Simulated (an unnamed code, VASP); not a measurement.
## Au in VASP and in the unnamed code

Contents of INCAR:

```
ALGO = Fast
EDIFF = 1E-6
ENCUT = 520
GGA = PS
ISIF = 2
ISMEAR = 0
LASPH = T
LCHARG = T
LELF = T
LREAL = F
LVHAR = T
LWAVE = F
NBANDS = 18
NELM = 100
PREC = Accurate
SIGMA = 0.15
```

The input KPOINTS:

```
k-points
0
Gamma
  20 20 10
```

Contents of POSCAR:

```
Au
1.0
    1.4113099650     -2.5559330250      0.0000000000
    1.4113099650      2.5559330250      0.0000000000
    0.0000000000      0.0000000000      4.8931696100
Au
2
Direct
    0.6653279700      0.3346720300      0.2193450234
    0.3346720300      0.6653279700      0.7500000000
```

Input for the unnamed code:

```yaml
crystal:
  lattice:
    - [1.411309965, -2.555933025, 0.0]
    - [1.411309965, 2.555933025, 0.0]
    - [0.0, 0.0, 4.89316961]
  atoms:
    - { symbol: Au, position: [0.66532797, 0.33467203, 0.2193450234] }
    - { symbol: Au, position: [0.33467203, 0.66532797, 0.75] }
basis:
  ecutwfc: 420
kpoints:
  mp_grid: { grid: [20, 20, 10] }
hamiltonian:
  xc: pbesol
scf:
  occupations: { method: gaussian, width: 0.15 }
output:
  forces: true
  stress: true
  eigenvalues: true
```

Alike in both runs: task single point; functional PBEsol; k mesh 20 × 20 × 10; occupations gaussian, width 0.15 eV; no spin polarisation.

|  | VASP | unnamed code |
| --- | --- | --- |
| version | VASP 6.6.1 | unnamed code |
| potentials or method | VASP PAW PBE potentials, release 64 (Au) | scalar-relativistic, plane waves, PAW |
| plane-wave cutoff (eV) | 520 | 420 |
| valence electrons in the cell | 22 | 38 |

```csv
,VASP,unnamed code,unnamed code less VASP
gap on the k mesh at the Fermi level (eV),none,none,-
pressure (GPa),-3.7,-3.4,+0.24
"traceless stress, the component that is largest in VASP (GPa)",-0.97,-0.98,-0.010
rms of the force components (eV/Å),0.527,0.531,+0.0033
```

VASP's potentials were made for PBE, not for PBEsol. Atom by atom the forces differ by 0.003 eV/Å (rms over components). A gap of «none» marks a metal or a gap that the smearing closes. VASP's potentials hold 22 valence electrons a cell and the unnamed code's 38, so a difference there can come from the potentials and not from the codes.

Neither program's run includes spin-orbit coupling.

How long it took:

|  | VASP | unnamed code |
| --- | --- | --- |
| wall time | not given | 77 s |
| run on | 1 core | 1 thread |
| processor | Intel Xeon Platinum 8488C (Sapphire Rapids) | Intel Xeon at 2.5 GHz (Skylake/Cascade Lake) |
| launch command | `mpirun -np 1 vasp_std > vasp.out` | `dft run input.yaml --threads 1 --pin off --max-ram 2560MiB --backend cpu --events-out ev --progress --plain --runs-dir out` |

Each time is that of a single run on a host shared with other jobs, which can slow it. A time includes anything else that the run computed. The unnamed code was a development build. These times show the scale of the cost.
